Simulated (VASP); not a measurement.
# CaB3Sb3 (P4/mmm) in VASP: relaxation of cell and atoms with PBE

Aim: the relaxation of cell and atoms of CaB3Sb3 with PBE.

Program: VASP 6.6.1. These are calculated values, not measurements. Logs are shortened: lines on timing, memory, paths and dates and some standing lists are left out, and cuts for length are marked.

## (1) The cell of the first run

The structure is tetragonal, space group P4/mmm (No. 123). The conventional cell has a = 4.569 Å, b = 4.569 Å, c = 3.933 Å, α = 90.00°, β = 90.00°, γ = 90.00°. Ca (site symmetry 4/mmm) has 6 B at 1.97 to 2.28 Å within 2.6 Å. B (site symmetry mmm) has 4 Sb at 1.97 to 2.28 Å and 2 Ca at 2.28 Å within 2.6 Å. B (site symmetry 4/mmm) has 2 Ca at 1.97 Å and 4 Sb at 2.28 Å within 2.6 Å. Sb (site symmetry mmm) has 4 B at 1.97 to 2.28 Å within 2.6 Å. Within 3.1 Å of Sb (site symmetry 4/mmm) lie 4 B at 2.28 Å and 8 Sb at 3.01 Å.

The cell was generated, and may not be a known phase.

## (2) Relaxation of cell and atoms, PBE

Contents of INCAR:

```
  PREC = Accurate
  ENCUT = 500
  EDIFF = 1E-7
  ISMEAR = 0
  SIGMA = 0.1
  LREAL = False
  LASPH = True
  NELM = 120
  ALGO = Normal
  ISIF = 3
  LWAVE = False
  LCHARG = False
  GGA = PE
  IBRION = 2
  NSW = 90
  EDIFFG = -0.04
  GGA_COMPAT = False
  NELMIN = 4
```

Contents of KPOINTS:

```
regular mesh
0
Gamma
  4 4 4
```

Contents of POSCAR:

```
CaB3Sb3
1.0
    4.5692036700      0.0000000000      0.0000000000
    0.0000000000      4.5692036700      0.0000000000
    0.0000000000      0.0000000000      3.9332645000
Ca B Sb
1 3 3
Direct
    0.0000000000      0.0000000000      0.5000000000
    0.0000000000      0.5000000000      0.5000000000
    0.5000000000      0.0000000000      0.5000000000
    0.0000000000      0.0000000000      0.0000000000
    0.0000000000      0.5000000000      0.0000000000
    0.5000000000      0.0000000000      0.0000000000
    0.5000000000      0.5000000000      0.5000000000
```

Potentials or basis: VASP PAW PBE potentials, release 64 (Ca_sv, B, Sb).

The run is started by

```sh
cat potpaw_PBE.64/Ca_sv/POTCAR potpaw_PBE.64/B/POTCAR potpaw_PBE.64/Sb/POTCAR > POTCAR
mpirun -np 1 vasp_std > vasp.out
```

OUTCAR:

```text
PREC = Accurate
   ENCUT = 500
   EDIFF = 1E-7
   ISMEAR = 0
   LREAL = False
   LASPH = True
   NELM = 120
   ISIF = 3
   GGA = PE
   IBRION = 2
   NSW = 90
   EDIFFG = -0.04
   NELMIN = 4

 ion  position               nearest neighbor table
   1  0.000  0.000  0.500-   4 1.97   4 1.97   2 2.28   3 2.28   2 2.28   3 2.28   5 3.01   6 3.01
                             6 3.01   5 3.01   5 3.01   5 3.01   6 3.01   6 3.01   7 3.23   7 3.23
   2  0.000  0.500  0.500-   5 1.97   5 1.97   7 2.28   1 2.28   1 2.28   7 2.28
   3  0.500  0.000  0.500-   6 1.97   6 1.97   7 2.28   1 2.28   7 2.28   1 2.28
   4  0.000  0.000  0.000-   1 1.97   1 1.97   6 2.28   5 2.28   5 2.28   6 2.28
   5  0.000  0.500  0.000-   2 1.97   2 1.97   4 2.28   4 2.28   1 3.01   1 3.01   7 3.01   1 3.01
                             7 3.01   1 3.01   7 3.01   7 3.01   6 3.23   6 3.23   6 3.23   6 3.23
   6  0.500  0.000  0.000-   3 1.97   3 1.97   4 2.28   4 2.28   1 3.01   1 3.01   7 3.01   7 3.01
                             7 3.01   1 3.01   7 3.01   1 3.01   5 3.23   5 3.23   5 3.23   5 3.23
   7  0.500  0.500  0.500-   2 2.28   3 2.28   3 2.28   2 2.28   5 3.01   6 3.01   5 3.01   6 3.01
                             6 3.01   6 3.01   5 3.01   5 3.01   1 3.23   1 3.23   1 3.23   1 3.23

  LATTYP: Found a simple tetragonal cell.
 ALAT       =     4.5692036700
 C/A-ratio  =     0.8608205683

  Lattice vectors:

 A1 = (   4.5692036700,   0.0000000000,   0.0000000000)
 A2 = (   0.0000000000,   4.5692036700,   0.0000000000)
 A3 = (   0.0000000000,   0.0000000000,   3.9332645000)

Analysis of symmetry for initial positions (statically):
=====================================================================
 Subroutine PRICEL returns:
 Original cell was already a primitive cell.

 Routine SETGRP: Setting up the symmetry group for a
 simple tetragonal supercell.

 Subroutine GETGRP returns: Found 16 space group operations
 (whereof 16 operations were pure point group operations)
 out of a pool of 16 trial point group operations.

The static configuration has the point symmetry D_4h.

Analysis of symmetry for dynamics (positions and initial velocities):
=====================================================================
 Subroutine PRICEL returns:
 Original cell was already a primitive cell.

 Routine SETGRP: Setting up the symmetry group for a
 simple tetragonal supercell.

 Subroutine GETGRP returns: Found 16 space group operations
 (whereof 16 operations were pure point group operations)
 out of a pool of 16 trial point group operations.

The dynamic configuration has the point symmetry D_4h.

 Subroutine INISYM returns: Found 16 space group operations
 (whereof 16 operations are pure point group operations),
 and found     1 'primitive' translations

[... 62 lines left out ...]
  0.250000  0.000000  0.000000      4.000000
  0.500000  0.000000  0.000000      2.000000
  0.250000  0.250000  0.000000      4.000000
  0.500000  0.250000  0.000000      4.000000
  0.500000  0.500000  0.000000      1.000000
[... 10 lines left out ...]
  0.500000  0.250000  0.500000      4.000000
  0.500000  0.500000  0.500000      1.000000
   k-points           NKPTS =     18   k-points in BZ     NKDIM =     18   number of bands    NBANDS=     21
   number of dos      NEDOS =    301   number of ions     NIONS =      7
   total plane-waves  NPLWV =  38880
   dimension x,y,z NGX =    36 NGY =   36 NGZ =   30
   dimension x,y,z NGXF=    72 NGYF=   72 NGZF=   60
   ions per type =               1   3   3
   NGX,Y,Z   is equivalent  to a cutoff of  13.10, 13.10, 12.68 a.u.
   NGXF,Y,Z  is equivalent  to a cutoff of  26.20, 26.20, 25.36 a.u.
 SYSTEM =  unknown system
   PREC   = accura    normal or accurate (medium, high low for compatibility)
   ISTART =      0    job   : 0-new  1-cont  2-samecut
   ICHARG =      2    charge: 1-file 2-atom 10-const
   ISPIN  =      1    spin polarized calculation?
   LNONCOLLINEAR =      F non collinear calculations
   LSORBIT =      F    spin-orbit coupling
   LASPH  =      T    aspherical Exc in radial PAW
   ENCUT  =  500.0 eV  36.75 Ry    6.06 a.u.   8.33  8.33  7.17*2*pi/ulx,y,z
   NELM   =    120;   NELMIN=  4; NELMDL= -5     # of ELM steps
   EDIFF  = 0.1E-06   stopping-criterion for ELM
   LREAL  =      F    real-space projection
   EDIFFG = -.4E-01   stopping-criterion for IOM
   NSW    =     90    number of steps for IOM
   IBRION =      2    ionic relax: 0-MD 1-quasi-New 2-CG
   NFREE  =      1    steps in history (QN), initial steepest desc. (CG)
   ISIF   =      3    stress and relaxation
   ISYM   =      2    0-nonsym 1-usesym 2-fastsym
   POTIM  = 0.5000    time-step for ionic-motion
   TEBEG  =    0.0;   TEEND  =   0.0 temperature during run
   PSTRESS=    0.0 pullay stress
   NELECT =      34.0000    total number of electrons
   NUPDOWN=      -1.0000    fix difference up-down
   EMIN   =  10.00;   EMAX   =-10.00  energy-range for DOS
   EFERMI =   0.00;   METHOD = LEGACY
   ISMEAR =     0;   SIGMA  =   0.10  broadening in eV -4-tet -1-fermi 0-gaus
   EFERMI_NEDOS =   21; number of points for ismear=-14 and -15
   IALGO  =     38    algorithm
   IMIX   =      4    mixing-type and parameters
     AMIX     =   0.40;   BMIX     =  1.00
     AMIX_MAG =   1.60;   BMIX_MAG =  1.00
  volume/ion in A,a.u.               =      11.73        79.16
  Fermi-wavevector in a.u.,A,eV,Ry     =   1.220178  2.305801 20.256810  1.488834
  Thomas-Fermi vector in A             =   2.355404
   LORBIT       =      0    0 simple, 1 ext, 2 COOP (PROOUT), +10 PAW based schemes
   GGA     = PE    functional components
   LHFCALC =     F    Hartree Fock is set to
   AEXX    =    0.0000 exact exchange contribution
   IVDW    =     0    specifies the selected vdW correction
   LEPSILON=     F    determine dielectric tensor
   LRPA    =     F    only Hartree local field effects (RPA)
 conjugate gradient relaxation of ions
 non-spin polarized calculation
 Gauss-broadening in eV      SIGMA  =   0.10
  energy-cutoff  :      500.00
  volume of cell :       82.12
 maximum number of plane-waves:      2106
 NGX is ok and might be reduce to    36

--------------------------------------- Ionic step        1  -------------------------------------------

 number of electron      34.0000001 magnetization

 Free energy of the ion-electron system (eV)
  ---------------------------------------------------
  ext. energy  EPLUGINS =         0.00000000
  ---------------------------------------------------
  free energy    TOTEN  =       -16.77974749 eV

  energy without entropy =      -16.76598512  energy(sigma->0) =      -16.77286630

 E-fermi :  13.0689     XC(G=0): -12.4120

 val. band max:       13.0622716916   @ k =   0.5000   0.5000   0.5000
 cond. band min:      13.1014446636   @ k =   0.5000   0.0000   0.2500
 fundamental gap:      0.0391729720
 Fermi energy:        13.0688928595
[... 1594 lines left out ...]
--------------------------------------- Ionic step        8  -------------------------------------------

 number of electron      34.0000002 magnetization

 Free energy of the ion-electron system (eV)
  ---------------------------------------------------
  ext. energy  EPLUGINS =         0.00000000
  ---------------------------------------------------
  free energy    TOTEN  =       -27.69029550 eV

  energy without entropy =      -27.67554203  energy(sigma->0) =      -27.68291877

 E-fermi :   6.4077     XC(G=0): -10.1301

 val. band max:        6.3925817477   @ k =   0.5000   0.2500   0.2500
 cond. band min:       6.4335778612   @ k =   0.0000   0.0000   0.5000
 fundamental gap:      0.0409961135
 Fermi energy:         6.4077447828
[... 464 lines left out ...]
  FREE ENERGIE OF THE ION-ELECTRON SYSTEM (eV)
  ---------------------------------------------------
  free  energy   TOTEN  =       -27.6902955041 eV

  energy  without entropy=      -27.6755420276  energy(sigma->0) =      -27.68291877

 reached required accuracy - stopping structural energy minimisation
```

CONTCAR:

```text
CaB3Sb3
   1.00000000000000
     5.1475653798877232    0.0000000000000000    0.0000000000000000
    -0.0000000000000000    5.1475653798877232    0.0000000000000000
    -0.0000000000000000    0.0000000000000000    5.1460928311344896
  Ca              B               Sb
     1     3     3
Direct
     1.0000000000000000    0.0000000000000000    0.5000000000000000
     1.0000000000000000    0.5000000000000000    0.5000000000000000
     0.5000000000000000    1.0000000000000000    0.5000000000000000
     0.0000000000000000    1.0000000000000000    0.0000000000000000
     1.0000000000000000    0.5000000000000000    1.0000000000000000
     0.5000000000000000    1.0000000000000000    0.0000000000000000
     0.5000000000000000    0.5000000000000000    0.5000000000000000

  0.00000000E+00  0.00000000E+00  0.00000000E+00
  0.00000000E+00  0.00000000E+00  0.00000000E+00
  0.00000000E+00  0.00000000E+00  0.00000000E+00
  0.00000000E+00  0.00000000E+00  0.00000000E+00
  0.00000000E+00  0.00000000E+00  0.00000000E+00
  0.00000000E+00  0.00000000E+00  0.00000000E+00
  0.00000000E+00  0.00000000E+00  0.00000000E+00
```

It took 4.7 min on 1 thread of Intel Xeon 8481C, shared host; peak memory 0.22 GiB.

Results:

```
Free energy                           : -27.6903 eV
Relaxed volume                        : 19.48 Å³/atom
Relaxed cell                          : a = 5.148 Å, b = 5.148 Å, c = 5.146 Å, α = 90.00°, β = 90.00°, γ = 90.00°
Space group after relaxing (to 0.1 Å) : Pm-3m (No. 221)
Energy gained by relaxing             : 1558.6 meV/atom
Ionic steps                           : 8
Pressure after relaxing               : 0.1 GPa
Band gap on the k mesh                : zero (bands 17 and 18 overlap by 1.27 eV)
```

The path:
| step | energy change (eV) | largest force (eV/Å) | pressure (GPa) | volume (Å³) |
| --- | --- | --- | --- | --- |
| 1 | 0.0000 | 0.0000 | 94.23 | 82.12 |
| 2 | -8.2142 | 0.0000 | -11.23 | 193.49 |
| 3 | -10.6687 | 0.0000 | 1.06 | 135.61 |
| 4 | -10.6896 | 0.0000 | -1.76 | 142.09 |
| 5 | -10.6960 | 0.0000 | -1.03 | 140.32 |
| 6 | -10.8928 | 0.0000 | -0.89 | 138.64 |
| 7 | -10.9072 | 0.0000 | -0.68 | 138.02 |
| 8 | -10.9105 | 0.0000 | 0.06 | 136.36 |

Final structure:
```xyz
7
Lattice="5.1476 0.0000 0.0000 0.0000 5.1476 0.0000 0.0000 0.0000 5.1461" Properties=species:S:1:pos:R:3 pbc="T T T"
Ca    5.1476    0.0000    2.5730
B     5.1476    2.5738    2.5730
B     2.5738    5.1476    2.5730
B     0.0000    5.1476    0.0000
Sb    5.1476    2.5738    5.1461
Sb    2.5738    5.1476    0.0000
Sb    2.5738    2.5738    2.5730
```

Caveat: the k points lie up to 0.31 Å⁻¹ apart in the final cell, too coarse for converged energies and pressures of a metal; the volume moved by over 15 % at a fixed basis, so the end points are rough; spin-orbit coupling is left out, which moves the levels of the heavy elements.

The gap in the log of VASP goes by the Fermi energy; the results here count the filled bands.